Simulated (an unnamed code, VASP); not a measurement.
## WSeS: VASP beside the unnamed code

Contents of POSCAR:

```
WSeS
1.0
    3.2015142429      0.0000000000      0.0000000000
   -1.6007571215      2.7725926649      0.0000000000
    0.0000000000      0.0000000000     24.5400000000
S W Se
1 1 1
Direct
    0.3333333333      0.6666666667      0.5616358485
    0.0000000000      0.0000000000      0.6244268819
    0.3333333333      0.6666666667      0.6940790151
```

Contents of INCAR.step1:

```
SYSTEM = WSeS
  PREC = Accurate
  ENCUT = 440
  ISMEAR = 0
  SIGMA = 0.04
  LREAL = .FALSE.
  LASPH = .TRUE.
  NELM = 120
  LDIPOL = .TRUE.
  IDIPOL = 3
  DIPOL = 0.5 0.5 0.627
  NBANDS = 20
  GGA = PE
  ALGO = Normal
  EDIFF = 1E-5
  LWAVE = .TRUE.
  LCHARG = .FALSE.
  GGA_COMPAT = .FALSE.
  NELMDL = -8
```

INCAR.step2

```
SYSTEM = WSeS
  PREC = Accurate
  ENCUT = 440
  EDIFF = 1E-6
  ISMEAR = 0
  SIGMA = 0.04
  LREAL = .FALSE.
  LASPH = .TRUE.
  NELM = 120
  ALGO = Normal
  ISIF = 2
  LWAVE = .FALSE.
  LCHARG = .FALSE.
  LDIPOL = .TRUE.
  IDIPOL = 3
  DIPOL = 0.5 0.5 0.627
  METAGGA = R2SCAN
  LMIXTAU = .TRUE.
  LUSE_VDW = .TRUE.
  IVDW_NL = 2
  BPARAM = 11.95
  CPARAM = 0.0093
  NBANDS = 20
  ISTART = 1
  GGA_COMPAT = .FALSE.
```

Contents of KPOINTS:

```
Automatic mesh
0
G
  12 12 1
  0 0 0
```

Input for the unnamed code:

```yaml
crystal:
  lattice:
    - [3.2015142429, 0.0, 0.0]
    - [-1.6007571215, 2.7725926649, 0.0]
    - [0.0, 0.0, 24.54]
  atoms:
    - { symbol: S, position: [0.3333333333, 0.6666666667, 0.5616358485] }
    - { symbol: W, position: [0.0, 0.0, 0.6244268819] }
    - { symbol: Se, position: [0.3333333333, 0.6666666667, 0.6940790151] }
basis:
  ecutwfc: 500
kpoints:
  mp_grid: { grid: [12, 12, 1] }
hamiltonian:
  xc: r2scan
  dispersion: rvv10
  pseudopotentials: { kind: paw, paw: { folder: soft_1 } }
scf:
  occupations: { method: gaussian, width: 0.04 }
  n_extra_bands: 7
  max_iter: 160
output:
  forces: true
  eigenvalues: true
  write_density: true
  write_potential: true
  elf: true
  volumetric_format: npy
efield:
  axis: 3
  dipole_correction: true
```

Alike in both runs: task single point; functional r2SCAN; dispersion rVV10; k mesh 12 × 12 × 1; occupations gaussian, width 0.04 eV; no spin polarisation.

|  | VASP | unnamed code |
| --- | --- | --- |
| version | VASP 6.6.1 | unnamed code |
| potentials or method | VASP PAW PBE potentials, release 64 (S, W_sv, Se), cutoff 440 eV | scalar-relativistic, plane waves, PAW |
| valence electrons in the cell | 26 | 36 |

```tsv
	VASP	unnamed code	unnamed code less VASP
gap on the k mesh at the Fermi level (eV)	1.97	1.98	+0.005
least direct gap on the mesh (eV)	2.00	2.00	+0.001
rms of the force components (eV/Å)	0.034	0.004	-0.0296
```

VASP's potentials were made for PBE, not for r2SCAN. Atom by atom the forces differ by 0.037 eV/Å (rms over components). VASP's potentials hold 26 valence electrons a cell and the unnamed code's 36, so a difference there can come from the potentials and not from the codes. The unnamed code's warnings: xc potential rough in thin density.

Spin-orbit coupling is off throughout.

How long it took:

- unnamed code: 38 s of wall time on 2 threads of an Intel Xeon Platinum 8259CL (Skylake/Cascade Lake), started by `dft run input.yaml --threads 2 --pin off --max-ram 5120MiB --backend cpu --events-out ev --progress --plain --runs-dir out`.

Each run was timed once on a host shared with other jobs, which can slow it. A time includes anything else that the run computed. The unnamed code was a development build. These times show the scale of the cost.
